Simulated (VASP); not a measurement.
# Sr2Ta (P6/mmm) in VASP: further runs, part 2 of 2

VASP 6.6.1. The steps go on from the part before.

## (3) Single point, PBE

This run uses another cell than the first one, of 30.55 Å³/atom.

Input file INCAR:

```
SYSTEM = Sr2Ta
PREC = Accurate ; ENCUT = 500
EDIFF = 1E-6 ; ISMEAR = 0
SIGMA = 0.1 ; LREAL = .False.
LASPH = .True. ; NELM = 120
ALGO = Normal ; ISIF = 2
LWAVE = .False. ; LCHARG = .False.
GGA = PE ; NBANDS = 22
GGA_COMPAT = .False.
```

Input file KPOINTS:

```
regular mesh
0
Gamma
  3 3 6
  0 0 0
```

Input file POSCAR:

```
Sr2Ta
1.0
    5.8115634531      0.0000000000      0.0000000000
   -2.9057817265      5.0329615861      0.0000000000
    0.0000000000      0.0000000000      3.1333576083
Sr Ta
2 1
Direct
    0.3333333333      0.6666666667      0.5000000000
    0.6666666667      0.3333333333      0.5000000000
    0.0000000000      0.0000000000      0.0000000000
```

Potentials or basis: VASP PAW PBE potentials, release 64 (Sr_sv, Ta_pv).

Launch:

```bash
> cat potpaw_PBE.64/Sr_sv/POTCAR potpaw_PBE.64/Ta_pv/POTCAR > POTCAR
> mpirun -np 1 vasp_std > vasp.out
```

OUTCAR:

```text
SYSTEM = Sr2Ta
   PREC = Accurate
   ENCUT = 500
   EDIFF = 1E-6
   ISMEAR = 0
   LREAL = .False.
   LASPH = .True.
   NELM = 120
   ISIF = 2
   GGA = PE

 ion  position               nearest neighbor table
   1  0.333  0.667  0.500-   2 3.36   2 3.36   2 3.36   3 3.70   3 3.70   3 3.70   3 3.70   3 3.70
                             3 3.70   2 4.59   2 4.59   2 4.59   2 4.59   2 4.59   2 4.59
   2  0.667  0.333  0.500-   1 3.36   1 3.36   1 3.36   3 3.70   3 3.70   3 3.70   3 3.70   3 3.70
                             3 3.70   1 4.59   1 4.59   1 4.59   1 4.59   1 4.59   1 4.59
   3  0.000  0.000  0.000-   1 3.70   2 3.70   1 3.70   2 3.70   1 3.70   1 3.70   2 3.70   2 3.70
                             2 3.70   2 3.70   1 3.70   1 3.70

  LATTYP: Found a hexagonal cell.
 ALAT       =     5.8115634531
 C/A-ratio  =     0.5391591494

  Lattice vectors:

 A1 = (   5.8115634531,   0.0000000000,   0.0000000000)
 A2 = (  -2.9057817265,   5.0329615861,   0.0000000000)
 A3 = (   0.0000000000,   0.0000000000,   3.1333576083)

Analysis of symmetry for initial positions (statically):
=====================================================================
 Subroutine PRICEL returns:
 Original cell was already a primitive cell.

 Routine SETGRP: Setting up the symmetry group for a
 hexagonal supercell.
[... 158 lines left out ...]

 val. band max:        3.1238939061   @ k =   0.3333  -0.0000   0.0000
 cond. band min:       3.1745056923   @ k =   0.3333  -0.0000   0.1667
 fundamental gap:      0.0506117861
 Fermi energy:         3.1708384286

 k-point     1 :       0.0000    0.0000    0.0000
  band No.  band energies     occupation
      1     -32.3568      2.00000
      2     -32.2161      2.00000
      3     -31.3198      2.00000
      4     -31.3198      2.00000
      5     -30.9556      2.00000
      6     -14.6568      2.00000
[... 289 lines left out ...]
     21       6.0830      0.00000
     22       6.3193      0.00000

------------------------ aborting loop because EDIFF is reached ----------------------------------------

  FORCE on cell =-STRESS in cart. coord.  units (eV):
  Direction    XX          YY          ZZ          XY          YZ          ZX
  --------------------------------------------------------------------------------------
  -------------------------------------------------------------------------------------
  Total        0.0416688      0.0416688      0.0420501      0.0000000      0.0000000      0.0000000
  in kB        0.7284420      0.7284420      0.7351079      0.0000000      0.0000000      0.0000000
  external PRESSURE =       0.7306640 kB  Pullay stress =       0.0000000 kB

 VOLUME and BASIS-vectors are now :
 -----------------------------------------------------------------------------
  energy-cutoff  :      500.00
  volume of cell :       91.65
      direct lattice vectors                 reciprocal lattice vectors
     5.811563453  0.000000000  0.000000000     0.172070736  0.099345086  0.000000000
    -2.905781726  5.032961586  0.000000000     0.000000000  0.198690171  0.000000000
     0.000000000  0.000000000  3.133357608     0.000000000  0.000000000  0.319146464

 POSITION                                       TOTAL-FORCE (eV/Angst)
 -----------------------------------------------------------------------------------
     -0.00000      3.35531      1.56668         0.000000      0.000000     -0.000000
      2.90578      1.67765      1.56668         0.000000     -0.000000      0.000000
      0.00000      0.00000      0.00000        -0.000000      0.000000      0.000000
 -----------------------------------------------------------------------------------
    total drift:                               -0.000000      0.000000     -0.000000

  FREE ENERGIE OF THE ION-ELECTRON SYSTEM (eV)
  ---------------------------------------------------
  free  energy   TOTEN  =       -11.8086093452 eV

  energy  without entropy=      -11.7767917399  energy(sigma->0) =      -11.79270054
```

stdout:

```text
POSCAR found type information on POSCAR SrTa
 POSCAR found :  2 types and       3 ions
 scaLAPACK will be used
 LDA part: xc-table for (Slater+PW92), standard interpolation
 POSCAR, INCAR and KPOINTS ok, starting setup
 FFT: planning ... GRIDC
 FFT: planning ... GRID_SOFT
 FFT: planning ... GRID
 WAVECAR not read
 entering main loop
```

It took 24 s on 1 thread of Intel Xeon 8481C, shared host; peak memory 0.2 GiB.

What came out:

```yaml
Free_energy: -11.8086 eV
Pressure: 0.1 GPa
Band_gap_on_the_k_mesh: zero (an odd number of electrons rules out a gap without spin polarisation)
```

Levels at points of the mesh, in eV from the Fermi level:
```csv
k point,band 13,band 14,band 15,band 16,band 17,band 18
"(0.00, 0.00, 0.00)",-1.39,-0.05,-0.05,0.17,0.17,1.39
"(0.00, 0.00, 0.50)",-0.96,-0.95,-0.94,-0.94,-0.51,1.87
```

Caveat: the k points lie up to 0.42 Å⁻¹ apart, too coarse for converged energies and pressures of a metal; spin-orbit coupling is left out, which moves the levels of the heavy elements.

## (4) Single point, PBE

Input file INCAR:

```
PREC = Accurate
ENCUT = 500
EDIFF = 1E-6
ISMEAR = 0
SIGMA = 0.1
LREAL = F
LASPH = T
NELM = 120
ALGO = Normal
ISIF = 2
LWAVE = F
LCHARG = F
GGA = PE
NBANDS = 22
GGA_COMPAT = F
```

Input file KPOINTS:

```
Automatic mesh
0
Gamma
  3 3 4
```

Input file POSCAR:

```
Sr2Ta
1.0
    5.8390607018      0.0000000000      0.0000000000
   -2.9195303509      5.0567749020      0.0000000000
    0.0000000000      0.0000000000      3.1550063646
Sr Ta
2 1
Direct
    0.3333333333      0.6666666667      0.5000000000
    0.6666666667      0.3333333333      0.5000000000
    0.0000000000      0.0000000000      0.0000000000
```

Launch:

```bash
> cat potpaw_PBE.64/Sr_sv/POTCAR potpaw_PBE.64/Ta_pv/POTCAR > POTCAR
> mpirun -np 1 vasp_std > vasp.out
```

Run time: 35 s. Hardware: 1 thread of Intel Xeon 8481C, shared host; peak memory 0.23 GiB.

The run converged. Its results:

| Property | Result |
| --- | --- |
| Free energy | -11.7286 eV |
| Pressure | 0.2 GPa |
| Band gap on the k mesh | zero (an odd number of electrons rules out a gap without spin polarisation) |

Stress tensor (GPa, compression positive):
```
0.26 0.00 0.00
0.00 0.26 0.00
0.00 0.00 0.01
```

Levels at points of the mesh, in eV from the Fermi level:
```tsv
k point	band 14	band 15	band 16	band 17	band 18	band 19
(0.00, 0.00, 0.00)	-0.07	-0.07	0.18	0.18	1.35	1.48
(0.00, 0.00, 0.50)	-0.96	-0.93	-0.93	-0.54	1.87	1.87
```

Caveat: the k points lie up to 0.50 Å⁻¹ apart, too coarse for converged energies and pressures of a metal; spin-orbit coupling is left out, which moves the levels of the heavy elements.

## (5) The runs side by side

```tsv
task	cell	k mesh	gap on the mesh (eV)	pressure (GPa)
relaxation of cell and atoms	relaxed from a = 5.839, b = 5.839, c = 3.155 Å, angles 90.0, 90.0, 120.0°, 3 atoms	3 × 3 × 6	none	0.0
single point	a = 5.812, b = 5.812, c = 3.133 Å, angles 90.0, 90.0, 120.0°, 3 atoms	3 × 3 × 6	none	0.1
single point	a = 5.839, b = 5.839, c = 3.155 Å, angles 90.0, 90.0, 120.0°, 3 atoms	3 × 3 × 4	none	0.2
```

Alike in all rows: level PBE; potentials or basis VASP PAW PBE potentials, release 64 (Sr_sv, Ta_pv); no spin polarisation; cutoff (eV) 500; smearing gaussian 0.1 eV.

Caveats: all runs use coarse meshes; spin-orbit coupling is left out, which moves the levels of the heavy elements.

Total energies depend on the potentials used, so only differences within one code and one set of settings carry meaning.

The gap in the log of VASP goes by the Fermi energy; the results here count the filled bands.